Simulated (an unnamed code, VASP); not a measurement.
**HC6: VASP beside the unnamed code**

```xyz
14
Lattice="4.9327 0.0000 0.0000 0.0000 8.5223 0.0000 0.0000 0.0000 22.9416" Properties=species:S:1:pos:R:3 pbc="T T T"
C     0.0000    0.0000    4.0000
C     2.4663    0.0000    4.0000
C     1.2332    0.0000    4.7120
C     3.6995    0.0000    4.7120
C     1.2332    0.0000    6.1359
C     3.6995    0.0000    6.1359
C     0.0000    0.0000    6.8300
C     2.4663    0.0000    6.8300
C     0.0000    0.0000    8.3191
C     2.4663    0.0000    8.3191
C     1.2332    0.0000    8.9416
C     3.6995    0.0000    8.9416
H     0.8582    0.0000   11.9416
H     1.6082    0.0000   11.9416
```

Alike in both runs: task single point; functional PBE; k mesh 6 × 3 × 1; occupations gaussian, width 0.1 eV; no spin polarisation.

|  | VASP | unnamed code |
| --- | --- | --- |
| version | VASP 6.6.1 | unnamed code |
| potentials or method | VASP PAW PBE potentials, release 64 (C, H) | scalar-relativistic, plane waves, PAW |
| plane-wave cutoff (eV) | 520 | 420 |
| valence electrons in the cell | 50 | 50 |

|  | VASP | unnamed code | unnamed code less VASP |
| --- | --- | --- | --- |
| gap on the k mesh at the Fermi level (eV) | 0.09 | 0.09 | -0.002 |
| least direct gap on the mesh (eV) | 0.09 | 0.09 | -0.002 |
| rms of the force components (eV/Å) | 0.872 | 0.878 | +0.0060 |

Atom by atom the forces differ by 0.016 eV/Å (rms over components).

Run times:

|  | VASP | unnamed code |
| --- | --- | --- |
| wall time | not given | 42 s |
| run on | 1 core | 1 thread |
| processor | virtual AMD Turin | Arm Neoverse V2 |
| launch command | `mpirun -np 1 vasp_std > vasp.out` | `dft run input.yaml --threads 1 --pin off --max-ram 3072MiB --backend cpu --events-out ev --progress --plain --runs-dir out` |

Each run was timed once on a shared host, so it is rough. A run may also have computed things that aren't shown. The unnamed code was a development build.
